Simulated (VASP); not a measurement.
# Be2CdSe (P-4m2) in VASP: single point with PBE

Aim: the single point of Be2CdSe with PBE.

All numbers are computed with VASP 6.6.1; they aren't measurements. Logs are shortened: lines on timing, memory, paths and dates and some standing lists are left out, and cuts for length are marked.

## (1) The cell of the first run

It takes space group P-4m2 (No. 115, tetragonal). Conventional cell: a = 3.453 Å, b = 3.453 Å, c = 6.584 Å, α = 90.00°, β = 90.00°, γ = 90.00°. Be (site symmetry 2mm) has 2 Se at 2.16 Å and 2 Cd at 2.64 Å within 2.9 Å. Cd (site symmetry -4m2) has 4 Be at 2.64 Å and 4 Cd at 3.45 Å within 3.5 Å. Within 2.9 Å of Se (site symmetry -4m2) lie 4 Be at 2.16 Å.

The cell was generated, and may not be a known phase.

## (2) Single point, PBE

INCAR

```
SYSTEM = Be2CdSe
PREC     = Accurate       ! precision mode
ENCUT    = 600            ! plane-wave cutoff, eV
EDIFF    = 1E-6           ! SCF threshold, eV
ISMEAR   = 0              ! smearing method
SIGMA    = 0.2            ! smearing width, eV
LREAL    = .False.        ! projectors in reciprocal space
LASPH    = .True.         ! aspherical terms in the spheres
NELM     = 120            ! most SCF steps
ALGO     = Normal         ! electronic algorithm
ISIF     = 2              ! what is computed and relaxed
LWAVE    = .False.        ! write WAVECAR
LCHARG   = .False.        ! write CHGCAR
GGA      = PE             ! functional
NBANDS   = 19             ! bands
GGA_COMPAT= .False.
```

KPOINTS

```
Automatic mesh
0
Gamma
  5 5 4
  0 0 0
```

POSCAR

```
Be2CdSe
1.0
    3.4532272598      0.0000000000      0.0000000000
    0.0000000000      3.4532272598      0.0000000000
    0.0000000000      0.0000000000      6.5836469767
Be Cd Se
2 1 1
Direct
    0.5000000000      0.0000000000      0.1976292654
    0.0000000000      0.5000000000      0.8023707346
    0.5000000000      0.5000000000      0.5000000000
    0.0000000000      0.0000000000      0.0000000000
```

Potentials or basis: VASP PAW PBE potentials, release 64 (Be, Cd, Se).

Command:

```sh
cat potpaw_PBE.64/Be/POTCAR potpaw_PBE.64/Cd/POTCAR potpaw_PBE.64/Se/POTCAR > POTCAR
mpirun -np 1 vasp_std > vasp.out
```

OUTCAR:

```text
SYSTEM = Be2CdSe
   PREC = Accurate
   ENCUT = 600
   EDIFF = 1E-6
   ISMEAR = 0
   LREAL = .False.
   LASPH = .True.
   NELM = 120
   ISIF = 2
   GGA = PE

 ion  position               nearest neighbor table
   1  0.500  0.000  0.198-   4 2.16   4 2.16   3 2.64   3 2.64
   2  0.000  0.500  0.802-   4 2.16   4 2.16   3 2.64   3 2.64
   3  0.500  0.500  0.500-   1 2.64   2 2.64   1 2.64   2 2.64
   4  0.000  0.000  0.000-   1 2.16   2 2.16   2 2.16   1 2.16

  LATTYP: Found a simple tetragonal cell.
 ALAT       =     3.4532272598
 C/A-ratio  =     1.9065200409

  Lattice vectors:

 A1 = (   3.4532272598,   0.0000000000,   0.0000000000)
 A2 = (   0.0000000000,   3.4532272598,   0.0000000000)
 A3 = (   0.0000000000,   0.0000000000,   6.5836469767)

Analysis of symmetry for initial positions (statically):
=====================================================================
 Subroutine PRICEL returns:
 Original cell was already a primitive cell.

 Routine SETGRP: Setting up the symmetry group for a
 simple tetragonal supercell.

 Subroutine GETGRP returns: Found  8 space group operations
 (whereof  8 operations were pure point group operations)
 out of a pool of 16 trial point group operations.

The static configuration has the point symmetry D_2d.

Analysis of symmetry for dynamics (positions and initial velocities):
=====================================================================
 Subroutine PRICEL returns:
 Original cell was already a primitive cell.

 Routine SETGRP: Setting up the symmetry group for a
 simple tetragonal supercell.

 Subroutine GETGRP returns: Found  8 space group operations
 (whereof  8 operations were pure point group operations)
 out of a pool of 16 trial point group operations.

The dynamic configuration has the point symmetry D_2d.

 Subroutine INISYM returns: Found  8 space group operations
 (whereof  8 operations are pure point group operations),
 and found     1 'primitive' translations

----------------------------------------------------------------------------------------

                                     Primitive cell

  volume of cell :      78.5085

  direct lattice vectors                    reciprocal lattice vectors
     3.453227260  0.000000000  0.000000000     0.289584185  0.000000000  0.000000000
     0.000000000  3.453227260  0.000000000     0.000000000  0.289584185  0.000000000
     0.000000000  0.000000000  6.583646977     0.000000000  0.000000000  0.151891498

  length of vectors
     3.453227260  3.453227260  6.583646977     0.289584185  0.289584185  0.151891498

  position of ions in fractional coordinates (direct lattice)
     0.500000000  0.000000000  0.197629265
     0.000000000  0.500000000  0.802370735
     0.500000000  0.500000000  0.500000000
     0.000000000  0.000000000  0.000000000

  ion indices of the primitive-cell ions
   primitive index   ion index
                 1           1
                 2           2
                 3           3
                 4           4

----------------------------------------------------------------------------------------

 KPOINTS: Automatic mesh

Automatic generation of k-mesh.
 Grid dimensions read from file:
 generate k-points for:    5    5    4

 Generating k-lattice:

  Cartesian coordinates                     Fractional coordinates (reciprocal lattice)
     0.057916837  0.000000000  0.000000000     0.200000000  0.000000000  0.000000000
     0.000000000  0.057916837  0.000000000     0.000000000  0.200000000  0.000000000
     0.000000000  0.000000000  0.037972874     0.000000000  0.000000000  0.250000000

  Length of vectors
     0.057916837  0.057916837  0.037972874

  Shift w.r.t. Gamma in fractional coordinates (k-lattice)
     0.000000000  0.000000000  0.000000000

 Subroutine IBZKPT returns following result:
 ===========================================

 Found     18 irreducible k-points:

 Following reciprocal coordinates:
            Coordinates               Weight
  0.000000  0.000000  0.000000      1.000000
  0.200000  0.000000  0.000000      4.000000
  0.400000  0.000000  0.000000      4.000000
  0.200000  0.200000  0.000000      4.000000
  0.400000  0.200000  0.000000      8.000000
  0.400000  0.400000  0.000000      4.000000
[... 10 lines left out ...]
  0.400000  0.200000  0.500000      8.000000
  0.400000  0.400000  0.500000      4.000000
   k-points           NKPTS =     18   k-points in BZ     NKDIM =     18   number of bands    NBANDS=     19
   number of dos      NEDOS =    301   number of ions     NIONS =      4
   total plane-waves  NPLWV =  42336
   dimension x,y,z NGX =    28 NGY =   28 NGZ =   54
   dimension x,y,z NGXF=    56 NGYF=   56 NGZF=  108
   ions per type =               2   1   1
   NGX,Y,Z   is equivalent  to a cutoff of  13.48, 13.48, 13.64 a.u.
   NGXF,Y,Z  is equivalent  to a cutoff of  26.96, 26.96, 27.27 a.u.
 SYSTEM =  Be2CdSe
   PREC   = accura    normal or accurate (medium, high low for compatibility)
   ISTART =      0    job   : 0-new  1-cont  2-samecut
   ICHARG =      2    charge: 1-file 2-atom 10-const
   ISPIN  =      1    spin polarized calculation?
   LNONCOLLINEAR =      F non collinear calculations
   LSORBIT =      F    spin-orbit coupling
   LASPH  =      T    aspherical Exc in radial PAW
   ENCUT  =  600.0 eV  44.10 Ry    6.64 a.u.   6.90  6.90 13.15*2*pi/ulx,y,z
   NELM   =    120;   NELMIN=  2; NELMDL= -5     # of ELM steps
   EDIFF  = 0.1E-05   stopping-criterion for ELM
   LREAL  =      F    real-space projection
   EDIFFG = 0.1E-04   stopping-criterion for IOM
   NSW    =      0    number of steps for IOM
   IBRION =     -1    ionic relax: 0-MD 1-quasi-New 2-CG
   NFREE  =      0    steps in history (QN), initial steepest desc. (CG)
   ISIF   =      2    stress and relaxation
   ISYM   =      2    0-nonsym 1-usesym 2-fastsym
   POTIM  = 0.5000    time-step for ionic-motion
   TEBEG  =    0.0;   TEEND  =   0.0 temperature during run
   PSTRESS=    0.0 pullay stress
   NELECT =      22.0000    total number of electrons
   NUPDOWN=      -1.0000    fix difference up-down
   EMIN   =  10.00;   EMAX   =-10.00  energy-range for DOS
   EFERMI =   0.00;   METHOD = LEGACY
   ISMEAR =     0;   SIGMA  =   0.20  broadening in eV -4-tet -1-fermi 0-gaus
   EFERMI_NEDOS =   21; number of points for ismear=-14 and -15
   IALGO  =     38    algorithm
   IMIX   =      4    mixing-type and parameters
     AMIX     =   0.40;   BMIX     =  1.00
     AMIX_MAG =   1.60;   BMIX_MAG =  1.00
  volume/ion in A,a.u.               =      19.63       132.45
  Fermi-wavevector in a.u.,A,eV,Ry     =   1.071298  2.024459 15.615113  1.147678
  Thomas-Fermi vector in A             =   2.207034
   LORBIT       =      0    0 simple, 1 ext, 2 COOP (PROOUT), +10 PAW based schemes
   GGA     = PE    functional components
   LHFCALC =     F    Hartree Fock is set to
   AEXX    =    0.0000 exact exchange contribution
   IVDW    =     0    specifies the selected vdW correction
   LEPSILON=     F    determine dielectric tensor
   LRPA    =     F    only Hartree local field effects (RPA)
 non-spin polarized calculation
 Gauss-broadening in eV      SIGMA  =   0.20
  energy-cutoff  :      600.00
  volume of cell :       78.51
 maximum number of plane-waves:      2643
 NGX is ok and might be reduce to    28
   NGX = 13   NGY = 13   NGZ = 27

 number of electron      22.0000003 magnetization

 Free energy of the ion-electron system (eV)
  ---------------------------------------------------
  ext. energy  EPLUGINS =         0.00000000
  ---------------------------------------------------
  free energy    TOTEN  =       -11.03727706 eV

  energy without entropy =      -10.99956701  energy(sigma->0) =      -11.01842203

 E-fermi :   2.5785     XC(G=0):  -9.2394

 val. band max:        2.4714948324   @ k =   0.4000   0.2000   0.5000
 cond. band min:       2.6448772132   @ k =   0.2000   0.2000   0.0000
 fundamental gap:      0.1733823808
 Fermi energy:         2.5785315488

 k-point     1 :       0.0000    0.0000    0.0000
  band No.  band energies     occupation
      1     -12.0422      2.00000
      2      -5.9926      2.00000
      3      -5.7865      2.00000
      4      -5.6043      2.00000
      5      -5.6043      2.00000
      6      -5.4316      2.00000
[... 11 lines left out ...]
     18       8.8852      0.00000
     19      10.5966      0.00000

 k-point     2 :       0.2000    0.0000    0.0000
  band No.  band energies     occupation
      1     -11.8170      2.00000
      2      -5.9171      2.00000
      3      -5.7426      2.00000
      4      -5.7063      2.00000
      5      -5.5960      2.00000
      6      -5.4833      2.00000
[... 11 lines left out ...]
     18       9.1353      0.00000
     19      11.5936      0.00000

 k-point     3 :       0.4000    0.0000    0.0000
  band No.  band energies     occupation
      1     -11.3859      2.00000
      2      -5.8941      2.00000
      3      -5.8479      2.00000
      4      -5.6213      2.00000
      5      -5.5826      2.00000
      6      -5.5651      2.00000
[... 11 lines left out ...]
     18      10.2060      0.00000
     19      10.4818      0.00000

 k-point     4 :       0.2000    0.2000    0.0000
  band No.  band energies     occupation
      1     -11.5967      2.00000
      2      -5.8101      2.00000
      3      -5.7153      2.00000
      4      -5.6963      2.00000
      5      -5.6820      2.00000
      6      -5.5470      2.00000
[... 275 lines left out ...]
     18       9.6889      0.00000
     19       9.9234      0.00000

 k-point    17 :       0.4000    0.2000    0.5000
  band No.  band energies     occupation
      1     -11.1755      2.00000
      2      -5.8306      2.00000
      3      -5.7224      2.00000
      4      -5.6719      2.00000
      5      -5.6562      2.00000
      6      -5.5438      2.00000
[... 11 lines left out ...]
     18       9.8549      0.00000
     19      11.3548      0.00000

 k-point    18 :       0.4000    0.4000    0.5000
  band No.  band energies     occupation
      1     -10.7801      2.00000
      2      -5.8176      2.00000
      3      -5.8170      2.00000
      4      -5.7918      2.00000
      5      -5.6053      2.00000
      6      -5.3731      2.00000
[... 11 lines left out ...]
     18       8.7572      0.00000
     19       9.2020      0.00000

------------------------ aborting loop because EDIFF is reached ----------------------------------------

  FORCE on cell =-STRESS in cart. coord.  units (eV):
  Direction    XX          YY          ZZ          XY          YZ          ZX
  --------------------------------------------------------------------------------------
  -------------------------------------------------------------------------------------
  Total       -0.0635013     -0.0635013      0.2403342      0.0000000      0.0000000     -0.0000000
  in kB       -1.2959142     -1.2959142      4.9046649      0.0000000      0.0000000     -0.0000000
  external PRESSURE =       0.7709455 kB  Pullay stress =       0.0000000 kB

 VOLUME and BASIS-vectors are now :
 -----------------------------------------------------------------------------
  energy-cutoff  :      600.00
  volume of cell :       78.51
      direct lattice vectors                 reciprocal lattice vectors
     3.453227260  0.000000000  0.000000000     0.289584185  0.000000000  0.000000000
     0.000000000  3.453227260  0.000000000     0.000000000  0.289584185  0.000000000
     0.000000000  0.000000000  6.583646977     0.000000000  0.000000000  0.151891498

 POSITION                                       TOTAL-FORCE (eV/Angst)
 -----------------------------------------------------------------------------------
      1.72661      0.00000      1.30112         0.000000     -0.000000      0.044581
      0.00000      1.72661      5.28253        -0.000000     -0.000000     -0.044581
      1.72661      1.72661      3.29182         0.000000      0.000000      0.000000
      0.00000      0.00000      0.00000         0.000000     -0.000000      0.000000
 -----------------------------------------------------------------------------------
    total drift:                                0.000000      0.000000      0.000000

  FREE ENERGIE OF THE ION-ELECTRON SYSTEM (eV)
  ---------------------------------------------------
  free  energy   TOTEN  =       -11.0372770569 eV

  energy  without entropy=      -10.9995670108  energy(sigma->0) =      -11.01842203
```

Run time: 29 s. Hardware: 1 thread of Intel Xeon 8481C, shared host; peak memory 0.21 GiB.

What came out:

```
Free energy            : -11.0373 eV
Pressure               : 0.1 GPa
Largest force          : 0.045 eV/Å
Band gap on the k mesh : zero (bands 11 and 12 overlap by 0.97 eV)
```

Forces on the atoms (eV/Å):
```
Be   0.000  0.000  0.045
Be   0.000  0.000 -0.045
Cd   0.000  0.000  0.000
Se   0.000  0.000  0.000
```

Caveat: the k points lie up to 0.36 Å⁻¹ apart, too coarse for converged energies and pressures of a metal.

The gap in the log of VASP goes by the Fermi energy; the results here count the filled bands.